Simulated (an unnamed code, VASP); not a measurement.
# Two plane-wave programs on Ta12HCN

INCAR

```
SYSTEM = Ta12HCN
ALGO = Fast
DIPOL = 0.5 0.5 0.467
EDIFF = 1E-6
ENCUT = 520
GGA = PS
IDIPOL = 3
ISIF = 2
ISMEAR = -1
LASPH = .True.
LCHARG = .True.
LDIPOL = .True.
LELF = .True.
LREAL = Auto
LVACPOTAV = .True.
LVHAR = .True.
LWAVE = .False.
NBANDS = 84
NELM = 100
PREC = Accurate
SIGMA = 0.05
```

File KPOINTS:

```
k-points
0
Gamma
  5 5 1
  0 0 0
```

File POSCAR:

```
Ta12HCN
1.0
    5.7202017150      0.0000000000      0.0000000000
   -1.9067339050      5.3930578966      0.0000000000
    0.0000000000      0.0000000000     24.8861251426
Ta C N H
12 1 1 1
Direct
    0.2500000000      0.2500000000      0.3214642679
    0.2500000000      0.7500000000      0.3214642679
    0.7500000000      0.2500000000      0.3214642679
    0.7500000000      0.7500000000      0.3214642679
    0.5000000000      0.5000000000      0.4153022020
    0.5000000000      0.0000000000      0.4153022020
    0.0000000000      0.5000000000      0.4153022020
    0.0000000000      0.0000000000      0.4153022020
    0.7500000000      0.7500000000      0.5091401361
    0.7500000000      0.2500000000      0.5091401361
    0.2500000000      0.7500000000      0.5091401361
    0.2500000000      0.2500000000      0.5091401361
    0.2500000000      0.2500000000      0.6729703820
    0.2500000000      0.2500000000      0.6264745939
    0.2500000000      0.2500000000      0.7155041229
```

File input.yaml:

```yaml
crystal:
  lattice:
    - [5.720201715, 0.0, 0.0]
    - [-1.906733905, 5.3930578966, 0.0]
    - [0.0, 0.0, 24.8861251426]
  atoms:
    - { symbol: Ta, position: [0.25, 0.25, 0.3214642679] }
    - { symbol: Ta, position: [0.25, 0.75, 0.3214642679] }
    - { symbol: Ta, position: [0.75, 0.25, 0.3214642679] }
    - { symbol: Ta, position: [0.75, 0.75, 0.3214642679] }
    - { symbol: Ta, position: [0.5, 0.5, 0.415302202] }
    - { symbol: Ta, position: [0.5, 0.0, 0.415302202] }
    - { symbol: Ta, position: [0.0, 0.5, 0.415302202] }
    - { symbol: Ta, position: [0.0, 0.0, 0.415302202] }
    - { symbol: Ta, position: [0.75, 0.75, 0.5091401361] }
    - { symbol: Ta, position: [0.75, 0.25, 0.5091401361] }
    - { symbol: Ta, position: [0.25, 0.75, 0.5091401361] }
    - { symbol: Ta, position: [0.25, 0.25, 0.5091401361] }
    - { symbol: C, position: [0.25, 0.25, 0.672970382] }
    - { symbol: "N", position: [0.25, 0.25, 0.6264745939] }
    - { symbol: H, position: [0.25, 0.25, 0.7155041229] }
hamiltonian:
  xc: pbesol
  pseudopotentials: { kind: paw }
kpoints:
  mp_grid: { grid: [5, 5, 1] }
scf:
  occupations: { method: fermi_dirac, width: 0.05 }
  n_extra_bands: 37
output:
  forces: true
  eigenvalues: true
  dos: { projected: true, de: 0.05, nscf_kmesh: { grid: [8, 8, 1] } }
  write_density: true
  write_potential: true
  elf: true
  volumetric_format: npy
efield:
  axis: 3
  dipole_correction: true
  ramp_width: 0.04
```

Alike in both runs: functional PBEsol; k mesh 5 × 5 × 1; occupations fermi-dirac, width 0.05 eV; no spin polarisation.

|  | VASP | unnamed code |
| --- | --- | --- |
| version | VASP 6.6.1 | unnamed code |
| potentials or method | VASP PAW PBE potentials, release 64 (Ta_pv, C, N, H) | unnamed-code PAW |
| plane-wave cutoff (eV) | 520 | 420 |
| valence electrons in the cell | 142 | 166 |
| task | single point | projected density of states |

|  | VASP | unnamed code | unnamed code less VASP |
| --- | --- | --- | --- |
| gap on the k mesh at the Fermi level (eV) | none | none | - |
| rms of the force components (eV/Å) | 0.338 | 0.333 | -0.0058 |
| work function, face that differs most (eV) | 1.58 | 1.59 | +0.009 |

VASP's potentials were made for PBE, not for PBEsol. Atom by atom the forces differ by 0.101 eV/Å (rms over components). A gap of «none» marks a metal or a gap that the smearing closes. With one functional, cell and mesh, what is left measures potentials, basis and numerics. VASP's potentials hold 142 valence electrons a cell and the unnamed code's 166, so a difference there can come from the potentials and not from the codes.

Neither program's run includes spin-orbit coupling. Noted on VASP's run: the standard files for N, O and F lose accuracy on very short bonds.

How long it took:

- unnamed code: 92 s of wall time on 4 threads of an Arm Neoverse V2, started by `dft run input.yaml --threads 4 --pin off --max-ram 11264MiB --backend cpu --events-out ev --progress --plain --runs-dir out`.

Each run was timed once on a host shared with other jobs, which can slow it. A run may also have computed things that aren't shown. The unnamed code was a development build. These times show the scale of the cost.
